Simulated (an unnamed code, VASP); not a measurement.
# One calculation of Si7Ge, two programs

File INCAR:

```
SYSTEM = Si7Ge
PREC = Accurate ; ENCUT = 500
EDIFF = 1E-6 ; ISMEAR = 0
SIGMA = 0.1 ; LREAL = .FALSE.
LASPH = .TRUE. ; NELM = 120
ALGO = Normal ; ISIF = 2
LWAVE = .FALSE. ; LCHARG = .TRUE.
GGA = PE ; LELF = .TRUE.
LVHAR = .TRUE. ; NBANDS = 31
GGA_COMPAT = .FALSE.
```

Contents of KPOINTS:

```
Automatic mesh
0
G
  6 6 4
  0 0 0
```

POSCAR

```
Si7Ge
1.0
    0.0000000000     -2.7296875000     -2.7296875000
    2.7296875000      5.4593750000     -2.7296875000
    5.4593750000     -2.7296875000      2.7296875000
Ge Si
1 7
Direct
    0.7500000000      0.5000000000      0.2500000000
    0.5000000000      0.0000000000      0.5000000000
    0.2500000000      0.5000000000      0.7500000000
    0.0000000000      0.0000000000      0.0000000000
    0.8125000000      0.6250000000      0.9375000000
    0.5625000000      0.1250000000      0.1875000000
    0.3125000000      0.6250000000      0.4375000000
    0.0625000000      0.1250000000      0.6875000000
```

Input for the unnamed code:

```yaml
crystal:
  lattice:
    - [0.0, -2.7296875, -2.7296875]
    - [2.7296875, 5.459375, -2.7296875]
    - [5.459375, -2.7296875, 2.7296875]
  atoms:
    - { symbol: Ge, position: [0.75, 0.5, 0.25] }
    - { symbol: Si, position: [0.5, 0.0, 0.5] }
    - { symbol: Si, position: [0.25, 0.5, 0.75] }
    - { symbol: Si, position: [0.0, 0.0, 0.0] }
    - { symbol: Si, position: [0.8125, 0.625, 0.9375] }
    - { symbol: Si, position: [0.5625, 0.125, 0.1875] }
    - { symbol: Si, position: [0.3125, 0.625, 0.4375] }
    - { symbol: Si, position: [0.0625, 0.125, 0.6875] }
basis:
  ecutwfc: 420
kpoints:
  mp_grid: { grid: [6, 6, 4] }
hamiltonian:
  xc: pbe
  pseudopotentials: { kind: paw, paw: { folder: soft_1 } }
scf:
  occupations: { method: gaussian, width: 0.1 }
output:
  forces: true
  stress: true
  eigenvalues: true
```

Alike in both runs: task single point; functional PBE; k mesh 6 × 6 × 4; occupations gaussian, width 0.1 eV; no spin polarisation.

|  | VASP | unnamed code |
| --- | --- | --- |
| version | VASP 6.6.1 | unnamed code |
| potentials or method | VASP PAW PBE potentials, release 64 (Ge_d, Si) | scalar-relativistic, plane waves, PAW |
| plane-wave cutoff (eV) | 500 | 420 |
| valence electrons in the cell | 42 | 42 |

```csv
,VASP,unnamed code,unnamed code less VASP
gap on the k mesh at the Fermi level (eV),0.65,0.65,-0.002
least direct gap on the mesh (eV),0.91,0.90,-0.001
pressure (GPa),2.0,2.1,+0.09
"traceless stress, the component that is largest in VASP (GPa)",-0.09,-0.09,0.000
rms of the force components (eV/Å),0.178,0.180,+0.0012
```

Atom by atom the forces differ by 0.001 eV/Å (rms over components).

Run times:

|  | unnamed code | VASP |
| --- | --- | --- |
| wall time | 5 s | not given |
| run on | 4 threads | 1 core |
| processor | AMD EPYC 7R43 (Zen 3) | virtual AMD Turin |
| launch command | `dft run input.yaml --threads 4 --pin off --max-ram 12288MiB --backend cpu --events-out ev --progress --plain --runs-dir out` | `mpirun -np 1 vasp_std > vasp.out` |

Each time is that of a single run on a shared host, so it is rough. A time includes anything else that the run computed. The unnamed code was a development build. These times show the scale of the cost.
